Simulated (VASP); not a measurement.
# ZnCu2 (P1) in VASP: single point with PBEsol

Aim: the single point of ZnCu2 with PBEsol.

Everything below comes from runs of VASP 6.6.1. Logs are shortened: lines on timing, memory, paths and dates and some standing lists are left out, and cuts for length are marked.

### Step 1. The cell of the first run

The typed cell holds 3 atoms: a = 2.538 Å, b = 2.558 Å, c = 6.311 Å, α = 89.48°, β = 91.57°, γ = 120.26°.

### Step 2. Single point, PBEsol

INCAR reads:

```
PREC     = Accurate       # precision mode
ENCUT    = 820            # plane-wave cutoff, eV
EDIFF    = 1E-6           # SCF threshold, eV
ISMEAR   = 0              # smearing method
SIGMA    = 0.1            # smearing width, eV
LREAL    = F              # projectors in reciprocal space
LASPH    = T              # aspherical terms in the spheres
NELM     = 120            # most SCF steps
ALGO     = Normal         # electronic algorithm
ISIF     = 2              # what is computed and relaxed
LWAVE    = F              # write WAVECAR
LCHARG   = F              # write CHGCAR
GGA      = PS             # functional
NBANDS   = 32             # bands
GGA_COMPAT= F
```

KPOINTS reads:

```
Automatic mesh
0
Gamma
  8 8 4
```

POSCAR reads:

```
ZnCu2
1.0
    2.5375797794     -0.0115981594     -0.0350591418
   -1.2788341904      2.2156407759      0.0115947868
   -0.0853928702     -0.0166914713      6.3101088236
Zn Cu
1 2
Direct
   -0.0010596068      0.0026753492      0.0094304986
    0.3154329817      0.6279793371      0.6692065146
    0.6658850160      0.3488944076      0.3426438155
```

Potentials or basis: VASP PAW PBE potentials, release 64 (Zn, Cu_sv_GW).

Launch:

```bash
> cat potpaw_PBE.64/Zn/POTCAR potpaw_PBE.64/Cu_sv_GW/POTCAR > POTCAR
> mpirun -np 1 vasp_std > vasp.out
```

OUTCAR:

```text
PREC = Accurate
   ENCUT = 820
   EDIFF = 1E-6
   ISMEAR = 0
   LREAL = F
   LASPH = T
   NELM = 120
   ISIF = 2
   GGA = PS

 ion  position               nearest neighbor table
   1  0.999  0.003  0.009-   3 2.53   3 2.56   2 2.56   2 2.59   3 2.61   2 2.66
   2  0.315  0.628  0.669-   3 2.48   3 2.51   1 2.56   1 2.59   3 2.61   1 2.66
   3  0.666  0.349  0.343-   2 2.48   2 2.51   1 2.53   1 2.56   1 2.61   2 2.61

  LATTYP: Found a triclinic cell.
 ALAT       =     2.5378484583
 B/A-ratio  =     1.0080367801
 C/A-ratio  =     2.4866373124
 COS(alpha) =     0.0090053491
 COS(beta)  =     0.0273311035
 COS(gamma) =     0.5038551161

  Lattice vectors:

 A1 = (   2.5375797794,  -0.0115981594,  -0.0350591418)
 A2 = (   1.2788341904,  -2.2156407759,  -0.0115947868)
 A3 = (   0.0853928702,   0.0166914713,  -6.3101088236)

Analysis of symmetry for initial positions (statically):
=====================================================================
 Subroutine PRICEL returns:
 Original cell was already a primitive cell.

 Routine SETGRP: Setting up the symmetry group for a
 triclinic supercell.

 Subroutine GETGRP returns: Found  1 space group operations
 (whereof  1 operations were pure point group operations)
 out of a pool of  2 trial point group operations.

The static configuration has the point symmetry C_1 .

Analysis of symmetry for dynamics (positions and initial velocities):
=====================================================================
 Subroutine PRICEL returns:
 Original cell was already a primitive cell.

 Routine SETGRP: Setting up the symmetry group for a
 triclinic supercell.

 Subroutine GETGRP returns: Found  1 space group operations
 (whereof  1 operations were pure point group operations)
 out of a pool of  2 trial point group operations.

The dynamic configuration has the point symmetry C_1 .

 Subroutine INISYM returns: Found  1 space group operations
 (whereof  1 operations are pure point group operations),
 and found     1 'primitive' translations

----------------------------------------------------------------------------------------

                                     Primitive cell

  volume of cell :      35.3773

  direct lattice vectors                    reciprocal lattice vectors
[... 78 lines left out ...]
   NGXF,Y,Z  is equivalent  to a cutoff of  31.44, 31.19, 31.61 a.u.
 SYSTEM =  unknown system
   PREC   = accura    normal or accurate (medium, high low for compatibility)
   ISTART =      0    job   : 0-new  1-cont  2-samecut
   ICHARG =      2    charge: 1-file 2-atom 10-const
   ISPIN  =      1    spin polarized calculation?
   LNONCOLLINEAR =      F non collinear calculations
   LSORBIT =      F    spin-orbit coupling
   LASPH  =      T    aspherical Exc in radial PAW
   ENCUT  =  820.0 eV  60.27 Ry    7.76 a.u.   5.93  5.97 14.73*2*pi/ulx,y,z
   NELM   =    120;   NELMIN=  2; NELMDL= -5     # of ELM steps
   EDIFF  = 0.1E-05   stopping-criterion for ELM
   LREAL  =      F    real-space projection
   EDIFFG = 0.1E-04   stopping-criterion for IOM
   NSW    =      0    number of steps for IOM
   IBRION =     -1    ionic relax: 0-MD 1-quasi-New 2-CG
   NFREE  =      0    steps in history (QN), initial steepest desc. (CG)
   ISIF   =      2    stress and relaxation
   ISYM   =      2    0-nonsym 1-usesym 2-fastsym
   POTIM  = 0.5000    time-step for ionic-motion
   TEBEG  =    0.0;   TEEND  =   0.0 temperature during run
   PSTRESS=    0.0 pullay stress
   NELECT =      50.0000    total number of electrons
   NUPDOWN=      -1.0000    fix difference up-down
   EMIN   =  10.00;   EMAX   =-10.00  energy-range for DOS
   EFERMI =   0.00;   METHOD = LEGACY
   ISMEAR =     0;   SIGMA  =   0.10  broadening in eV -4-tet -1-fermi 0-gaus
   EFERMI_NEDOS =   21; number of points for ismear=-14 and -15
   IALGO  =     38    algorithm
   IMIX   =      4    mixing-type and parameters
     AMIX     =   0.40;   BMIX     =  1.00
     AMIX_MAG =   1.60;   BMIX_MAG =  1.00
  volume/ion in A,a.u.               =      11.79        79.58
  Fermi-wavevector in a.u.,A,eV,Ry     =   1.837201  3.471807 45.923862  3.375309
  Thomas-Fermi vector in A             =   2.890229
   LORBIT       =      0    0 simple, 1 ext, 2 COOP (PROOUT), +10 PAW based schemes
   GGA     = PS    functional components
   LHFCALC =     F    Hartree Fock is set to
   AEXX    =    0.0000 exact exchange contribution
   IVDW    =     0    specifies the selected vdW correction
   LEPSILON=     F    determine dielectric tensor
   LRPA    =     F    only Hartree local field effects (RPA)
 non-spin polarized calculation
 Gauss-broadening in eV      SIGMA  =   0.10
  energy-cutoff  :      820.00
  volume of cell :       35.38
 maximum number of plane-waves:      1909
   NGX = 11   NGY = 11   NGZ = 29

 number of electron      50.0000007 magnetization

 Free energy of the ion-electron system (eV)
  ---------------------------------------------------
  ext. energy  EPLUGINS =         0.00000000
  ---------------------------------------------------
  free energy    TOTEN  =       -10.42810840 eV

  energy without entropy =      -10.42377425  energy(sigma->0) =      -10.42594132

 E-fermi :   6.6117     XC(G=0): -13.4139

 val. band max:        6.6081681866   @ k =  -0.3750   0.5000   0.2500
 cond. band min:       6.6214997673   @ k =  -0.1250  -0.3750   0.2500
 fundamental gap:      0.0133315807
 Fermi energy:         6.6117204311

 k-point     1 :       0.0000    0.0000    0.0000
  band No.  band energies     occupation
      1    -105.8610      2.00000
      2    -105.8155      2.00000
      3     -63.4318      2.00000
      4     -63.3525      2.00000
      5     -63.3270      2.00000
      6     -63.3194      2.00000
[... 829 lines left out ...]
     31      15.2016      0.00000
     32      16.0314      0.00000

 [... further k-points ...]
[... 5 lines left out ...]
  --------------------------------------------------------------------------------------
  -------------------------------------------------------------------------------------
  Total        0.7743088      0.4937380      0.0068245      0.2884379      0.0419311      0.2111719
  in kB       35.0671560     22.3605714      0.3090697     13.0628727      1.8989916      9.5636238
  external PRESSURE =      19.2455990 kB  Pullay stress =       0.0000000 kB

 VOLUME and BASIS-vectors are now :
 -----------------------------------------------------------------------------
  energy-cutoff  :      820.00
  volume of cell :       35.38
      direct lattice vectors                 reciprocal lattice vectors
     2.537579779 -0.011598159 -0.035059142     0.395200925  0.228072825  0.005951437
    -1.278834190  2.215640776  0.011594787     0.002085261  0.452533871  0.001225260
    -0.085392870 -0.016691471  6.310108824     0.002191916  0.000435651  0.158506687

 POSITION                                       TOTAL-FORCE (eV/Angst)
 -----------------------------------------------------------------------------------
      2.53066     -0.00582      0.02452        -0.022475     -0.043599     -0.157304
     -0.05979      1.37655      4.21899         0.006300      0.121603      0.009762
      1.21430      0.75958      2.14282         0.016175     -0.078005      0.147542
 -----------------------------------------------------------------------------------
    total drift:                               -0.000358      0.000705     -0.001714

  FREE ENERGIE OF THE ION-ELECTRON SYSTEM (eV)
  ---------------------------------------------------
  free  energy   TOTEN  =       -10.4281083953 eV

  energy  without entropy=      -10.4237742493  energy(sigma->0) =      -10.42594132
```

OSZICAR:

```text
N       E                     dE             d eps       ncg     rms          rms(c)
DAV:   1     0.114190507674E+04    0.11419E+04   -0.37451E+04 11312   0.624E+03
DAV:   2     0.110495612247E+03   -0.10314E+04   -0.99019E+03 13600   0.136E+03
DAV:   3    -0.608873075052E+01   -0.11658E+03   -0.11395E+03 15200   0.627E+02
DAV:   4    -0.124991054380E+02   -0.64104E+01   -0.64066E+01 13200   0.109E+02
DAV:   5    -0.127196808798E+02   -0.22058E+00   -0.22054E+00 12832   0.215E+01    0.142E+01
DAV:   6    -0.125174068402E+02    0.20227E+00   -0.28268E+01 13232   0.273E+02    0.101E+01
DAV:   7    -0.104031055398E+02    0.21143E+01   -0.86363E+00 12728   0.209E+02    0.392E+00
DAV:   8    -0.104579214684E+02   -0.54816E-01   -0.88652E-01 15936   0.156E+01    0.200E+00
DAV:   9    -0.104281283081E+02    0.29793E-01   -0.81874E-02 15320   0.116E+01    0.201E-01
DAV:  10    -0.104282950359E+02   -0.16673E-03   -0.40007E-03 16480   0.458E+00    0.127E-01
DAV:  11    -0.104281413345E+02    0.15370E-03   -0.56140E-04 14824   0.309E+00    0.624E-02
DAV:  12    -0.104281128617E+02    0.28473E-04   -0.23370E-04 16224   0.574E-01    0.145E-02
DAV:  13    -0.104281096830E+02    0.31787E-05   -0.29952E-05 15592   0.346E-01    0.860E-03
DAV:  14    -0.104281083392E+02    0.13439E-05   -0.15052E-06  5824   0.130E-01    0.206E-03
DAV:  15    -0.104281083953E+02   -0.56156E-07   -0.99727E-07  6120   0.396E-02
   1 F= -.10428108E+02 E0= -.10425941E+02  d E =-.433415E-02
```

stdout:

```text
POSCAR found type information on POSCAR ZnCu
 POSCAR found :  2 types and       3 ions
 scaLAPACK will be used
 -----------------------------------------------------------------------------
|                                                                             |
|                                                                             |
|     You enforced a specific xc type in the INCAR file but a different       |
|     I HOPE YOU KNOW WHAT YOU ARE DOING!                                     |
|                                                                             |
 -----------------------------------------------------------------------------

 LDA part: xc-table for (Slater+PW92), standard interpolation
 POSCAR, INCAR and KPOINTS ok, starting setup
 FFT: planning ... GRIDC
 FFT: planning ... GRID_SOFT
 FFT: planning ... GRID
 WAVECAR not read
 entering main loop
```

Run time: 5.1 min. Hardware: 1 thread of AMD EPYC 7R43 (Zen 3), shared host; peak memory 0.39 GiB.

What came out:

```yaml
Free_energy: -10.4281 eV
Pressure: 1.9 GPa
Largest_force: 0.168 eV/Å
Band_gap_on_the_k_mesh: zero (bands 25 and 26 overlap by 3.35 eV)
```

Forces in eV/Å, atoms in the order of the input:
```
Zn  -0.022 -0.044 -0.157
Cu   0.006  0.122  0.010
Cu   0.016 -0.078  0.148
```

Caveat: the PAW data sets were made with another functional, which shifts forces and pressure a little.
